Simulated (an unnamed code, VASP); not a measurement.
HfPbO3: VASP beside the unnamed code

File INCAR:

```
  PREC = Accurate
  ENCUT = 600
  EDIFF = 1E-7
  ISMEAR = 0
  SIGMA = 0.01
  LREAL = False
  LASPH = True
  NELM = 120
  ALGO = Normal
  ISIF = 3
  LWAVE = False
  LCHARG = False
  GGA = PS
  IBRION = 2
  NSW = 80
  EDIFFG = -0.005
  GGA_COMPAT = False
  NELMIN = 4
```

The input KPOINTS:

```
Automatic mesh
0
Gamma
  5 5 5
```

Contents of POSCAR:

```
HfPbO3
1.0
    4.1554810000      0.0000000000      0.0000000000
    0.0000000000      4.1554810000      0.0000000000
    0.0000000000      0.0000000000      4.1554810000
Hf Pb O
1 1 3
Direct
    0.5000000000      0.5000000000      0.5000000000
    0.0000000000      0.0000000000      0.0000000000
    0.0000000000      0.5000000000      0.5000000000
    0.5000000000      0.0000000000      0.5000000000
    0.5000000000      0.5000000000      0.0000000000
```

Input for the unnamed code:

```yaml
crystal:
  lattice:
    - [4.155481, 0.0, 0.0]
    - [0.0, 4.155481, 0.0]
    - [0.0, 0.0, 4.155481]
  atoms:
    - { symbol: Hf, position: [0.5, 0.5, 0.5] }
    - { symbol: Pb, position: [0.0, 0.0, 0.0] }
    - { symbol: O, position: [0.0, 0.5, 0.5] }
    - { symbol: O, position: [0.5, 0.0, 0.5] }
    - { symbol: O, position: [0.5, 0.5, 0.0] }
basis:
  ecutwfc: 550.0
kpoints:
  mp_grid:
    grid: [5, 5, 5]
hamiltonian:
  xc: pbesol
  dispersion: none
scf:
  occupations:
    method: fixed
relax:
  f_tol: 0.005
  cell: {}
```

Alike in both runs: task relaxation of cell and atoms; functional PBEsol; k mesh 5 × 5 × 5; no spin polarisation.

```csv
,VASP,unnamed code
version,VASP 6.6.1,unnamed code
potentials or method,"VASP PAW PBE potentials, release 64 (Hf_pv, Pb_d, O), cutoff 600 eV","plane waves, PAW"
occupations,"gaussian, width 0.01 eV",fixed
valence electrons in the cell,42,58
```

```tsv
	VASP	unnamed code	unnamed code less VASP
relaxed volume (Å³/atom)	13.85	13.98	+0.127
relaxed length of the cell vector where the two differ most in proportion (Å)	4.106	4.119	+0.0125
```

VASP's potentials were made for PBE, not for PBEsol. VASP's potentials hold 42 valence electrons a cell and the unnamed code's 58, so a difference there can come from the potentials and not from the codes.

Neither program's run includes spin-orbit coupling.
